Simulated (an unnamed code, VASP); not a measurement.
**Nb5N: VASP beside the unnamed code**

INCAR

```
SYSTEM = Nb5N
PREC = Accurate
ENCUT = 520
EDIFF = 1E-6
ISMEAR = 0
SIGMA = 0.1
LREAL = .FALSE.
LASPH = .TRUE.
NELM = 80
ALGO = Normal
ISIF = 2
LWAVE = .FALSE.
LCHARG = .TRUE.
GGA = PE
LELF = .TRUE.
LVHAR = .TRUE.
NBANDS = 44
```

KPOINTS

```
Automatic mesh
0
G
  6 6 4
  0 0 0
```

File POSCAR:

```
Nb5N
1.0
    5.2351857700      0.0000000000      0.0000000000
   -2.6175928900      4.5338038700      0.0000000000
    0.0000000000      0.0000000000      4.2531202700
Nb N
5 1
Direct
    0.3333333300      0.6666666700      0.0000000000
    0.6666666700      0.3333333300      0.0000000000
    0.5000000000      0.0000000000      0.5000000000
    0.5000000000      0.5000000000      0.5000000000
    0.0000000000      0.5000000000      0.5000000000
    0.0000000000      0.0000000000      0.0000000000
```

Input for the unnamed code:

```yaml
crystal:
  lattice:
    - [5.23518577, 0.0, 0.0]
    - [-2.61759289, 4.53380387, 0.0]
    - [0.0, 0.0, 4.25312027]
  atoms:
    - { symbol: Nb, position: [0.33333333, 0.66666667, 0.0] }
    - { symbol: Nb, position: [0.66666667, 0.33333333, 0.0] }
    - { symbol: Nb, position: [0.5, 0.0, 0.5] }
    - { symbol: Nb, position: [0.5, 0.5, 0.5] }
    - { symbol: Nb, position: [0.0, 0.5, 0.5] }
    - { symbol: "N", position: [0.0, 0.0, 0.0] }
basis:
  ecutwfc: 420
kpoints:
  mp_grid: { grid: [6, 6, 4] }
hamiltonian:
  xc: pbe
scf:
  occupations: { method: gaussian, width: 0.1 }
  lower_state_search: "off"
output:
  forces: true
  stress: true
  eigenvalues: true
```

Change from the starting cell: species swapped into the YNi5 type (P6/mmm, No. 191).

Alike in both runs: task single point; functional PBE; k mesh 6 × 6 × 4; occupations gaussian, width 0.1 eV; no spin polarisation.

|  | VASP | unnamed code |
| --- | --- | --- |
| version | VASP 6.6.1 | unnamed code |
| potentials or method | VASP PAW PBE potentials, release 64 (Nb_sv, N) | scalar-relativistic, plane waves, PAW |
| plane-wave cutoff (eV) | 520 | 420 |
| valence electrons in the cell | 70 | 70 |

The unnamed code gave:

* gap on the k mesh at the Fermi level (eV): none
* pressure (GPa): 24.4
* traceless stress, the component that is largest in VASP (GPa): 10.63

Problem. Which values does VASP return?

Solution. gap on the k mesh at the Fermi level (eV): none; pressure (GPa): 24.2; traceless stress, the component that is largest in VASP (GPa): 10.65.

A gap of «none» marks a metal or a gap that the smearing closes. With one functional, cell and mesh, what is left measures potentials, basis and numerics.

The k mesh is coarse, so the values compare programs but aren't converged.

Cost of the runs:

- unnamed code: 5.1 s of wall time on 1 thread of an Arm Neoverse V1, started by `dft run input.yaml --threads 1 --pin off --max-ram 2560MiB --backend cpu --events-out ev --progress --plain --runs-dir out`.

Each time is that of a single run on a shared host, so it is rough. A run may also have computed things that aren't shown. The unnamed code was a development build. These times show the scale of the cost.
